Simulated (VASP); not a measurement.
# I (Cmce) in VASP: notebook, part 2 of 2

VASP 6.6.1. The steps go on from the part before.

## (4) Single point, BLYP

This run uses another cell than the first one, of 79.82 Å³/atom.

Input file INCAR:

```
PREC = Accurate
ENCUT = 520
EDIFF = 1E-6
ISMEAR = -1
SIGMA = 0.05
LREAL = False
LASPH = True
NELM = 80
ALGO = Normal
ISIF = 2
LWAVE = False
LCHARG = True
GGA = B5
ALDAX = 1.0
AGGAX = 1.0
AGGAC = 1.0
ALDAC = 0.0
LELF = True
LVHAR = True
NBANDS = 22
```

Input file KPOINTS:

```
Automatic mesh
0
Gamma
  7 7 3
```

Input file POSCAR:

```
I
1.0
    6.4034506276     -2.4926977204      0.0000000000
    6.4034506276      2.4926977204      0.0000000000
    0.0000000000      0.0000000000     10.0014649596
I
4
Direct
    0.6480902200      0.3519097800      0.3788976530
    0.1480902200      0.8519097800      0.1211023470
    0.3519097800      0.6480902200      0.6211023470
    0.8519097800      0.1480902200      0.8788976530
```

Potentials or basis: VASP PAW PBE potentials, release 64 (I).

The run is started by

```
$ cat potpaw_PBE.64/I/POTCAR > POTCAR
$ mpirun -np 1 vasp_std > vasp.out
```

OUTCAR:

```text
PREC = Accurate
   ENCUT = 520
   EDIFF = 1E-6
   ISMEAR = -1
   LREAL = False
   LASPH = True
   NELM = 80
   ISIF = 2
   GGA = B5

 ion  position               nearest neighbor table
   1  0.648  0.352  0.379-   3 2.84
   2  0.148  0.852  0.121-   4 2.84
   3  0.352  0.648  0.621-   1 2.84
   4  0.852  0.148  0.879-   2 2.84

  LATTYP: Found a base centered orthorhombic cell.
 ALAT       =     4.9853954408
 B/A-ratio  =     2.5688837340
 C/A-ratio  =     2.0061527873
[... 797 lines left out ...]

  FORCE on cell =-STRESS in cart. coord.  units (eV):
  Direction    XX          YY          ZZ          XY          YZ          ZX
  --------------------------------------------------------------------------------------
  -------------------------------------------------------------------------------------
  Total        0.0905726      0.0389546      0.0790562      0.0000000     -0.0000000      0.0000000
  in kB        0.4544959      0.1954752      0.3967066      0.0000000     -0.0000000      0.0000000
  external PRESSURE =       0.3488926 kB  Pullay stress =       0.0000000 kB

 VOLUME and BASIS-vectors are now :
 -----------------------------------------------------------------------------
  energy-cutoff  :      520.00
  volume of cell :      319.28
      direct lattice vectors                 reciprocal lattice vectors
     6.403450628 -2.492697720  0.000000000     0.078082901 -0.200585894  0.000000000
     6.403450628  2.492697720  0.000000000     0.078082901  0.200585894  0.000000000
     0.000000000  0.000000000 10.001464960     0.000000000  0.000000000  0.099985353

 POSITION                                       TOTAL-FORCE (eV/Angst)
 -----------------------------------------------------------------------------------
      6.40345     -0.73829      3.78953         0.000000     -0.006479     -0.006363
      6.40345      1.75441      1.21120         0.000000     -0.006479      0.006363
      6.40345      0.73829      6.21193         0.000000      0.006479      0.006363
      6.40345     -1.75441      8.79026         0.000000      0.006479     -0.006363
 -----------------------------------------------------------------------------------
    total drift:                               -0.000000     -0.000000      0.000000

  FREE ENERGIE OF THE ION-ELECTRON SYSTEM (eV)
  ---------------------------------------------------
  free  energy   TOTEN  =        -4.8967600190 eV

  energy  without entropy=       -4.8967528545  energy(sigma->0) =       -4.89675644
```

OSZICAR:

```text
N       E                     dE             d eps       ncg     rms          rms(c)
DAV:   1     0.172143230430E+03    0.17214E+03   -0.90150E+03  1408   0.934E+02
DAV:   2     0.140760060473E+02   -0.15807E+03   -0.15310E+03  2078   0.147E+02
DAV:   3    -0.465905534129E+01   -0.18735E+02   -0.18680E+02  1814   0.579E+01
DAV:   4    -0.518495452296E+01   -0.52590E+00   -0.52579E+00  1880   0.116E+01
DAV:   5    -0.519578574571E+01   -0.10831E-01   -0.10831E-01  2016   0.183E+00    0.654E+00
DAV:   6    -0.497651137022E+01    0.21927E+00   -0.18286E-01  1696   0.181E+00    0.445E+00
DAV:   7    -0.491569426103E+01    0.60817E-01   -0.41907E-01  1438   0.277E+00    0.558E-01
DAV:   8    -0.489674165608E+01    0.18953E-01   -0.56242E-02  1420   0.122E+00    0.319E-01
DAV:   9    -0.489680267998E+01   -0.61024E-04   -0.10607E-03  1756   0.198E-01    0.982E-02
DAV:  10    -0.489677016418E+01    0.32516E-04   -0.33469E-04  1606   0.100E-01    0.935E-02
DAV:  11    -0.489676046052E+01    0.97037E-05   -0.29852E-05  1852   0.284E-02    0.161E-02
DAV:  12    -0.489675958411E+01    0.87641E-06   -0.17299E-05  1516   0.231E-02    0.250E-02
DAV:  13    -0.489676001897E+01   -0.43486E-06   -0.44057E-06  1648   0.109E-02
   1 F= -.48967600E+01 E0= -.48967564E+01  d E =-.716450E-05
```

stdout:

```text
POSCAR found type information on POSCAR I
 POSCAR found :  1 types and       4 ions
 scaLAPACK will be used
 -----------------------------------------------------------------------------
|                                                                             |
|                                                                             |
|     You enforced a specific xc type in the INCAR file but a different       |
|     I HOPE YOU KNOW WHAT YOU ARE DOING!                                     |
|                                                                             |
 -----------------------------------------------------------------------------

 LDA part: xc-table for (Slater(with rela. corr.)+VWN5), standard interpolation
 POSCAR, INCAR and KPOINTS ok, starting setup
 FFT: planning ... GRIDC
 FFT: planning ... GRID_SOFT
 FFT: planning ... GRID
 WAVECAR not read
 entering main loop
```

Wall time 2.7 min (1 thread of Intel Xeon 6975P-C (Granite Rapids), shared host); peak memory 0.58 GiB.

Results:

| Quantity | Value |
| --- | --- |
| Free energy | -4.8968 eV |
| Pressure | 0.0 GPa |
| Largest force | 0.009 eV/Å |
| Band gap on the k mesh | 1.06 eV |

Forces in eV/Å, atoms in the order of the input:
```
I    0.000 -0.006 -0.006
I    0.000 -0.006  0.006
I    0.000  0.006  0.006
I    0.000  0.006 -0.006
```

Levels at points of the mesh, in eV from the valence-band top:
| k point | band 12 | band 13 | band 14 | band 15 | band 16 | band 17 |
| --- | --- | --- | --- | --- | --- | --- |
| (0.00, 0.00, 0.00) | -0.79 | -0.35 | 0.00 | 1.06 | 1.64 | 4.66 |

Caveat: this functional lacks dispersion, which holds the molecules together, so the pressure and a relaxed volume are unreliable; the PAW data sets were made with another functional, which shifts forces and pressure a little; spin-orbit coupling is left out, which moves the levels of the heavy elements.

## (5) Overview

| level | cell | smearing | gap on the mesh (eV) | pressure (GPa) | largest force (eV/Å) |
| --- | --- | --- | --- | --- | --- |
| PBE | a = 4.353, b = 4.353, c = 9.793 Å, angles 90.0, 90.0, 66.8°, 4 atoms, atomic positions A | gaussian 0.015 eV | 1.33 | 1.7 | 0.84 |
| revPBE | a = 6.417, b = 6.417, c = 9.917 Å, angles 90.0, 90.0, 44.9°, 4 atoms, atomic positions B | fermi-dirac 0.05 eV | 1.19 | 0.0 | 0.03 |
| BLYP | a = 6.872, b = 6.872, c = 10.001 Å, angles 90.0, 90.0, 42.5°, 4 atoms, atomic positions C | fermi-dirac 0.05 eV | 1.06 | 0.0 | 0.01 |

Alike in all rows: task single point; potentials or basis VASP PAW PBE potentials, release 64 (I); no spin polarisation; k mesh 7 × 7 × 3; cutoff (eV) 520.

Caveats: this functional lacks dispersion, which holds the molecules together, so the pressure and a relaxed volume are unreliable; spin-orbit coupling is left out, which moves the levels of the heavy elements; the PAW data sets were made with another functional, which shifts forces and pressure a little (at least some runs).

Absolute energies hang on the potentials; compare differences alone.
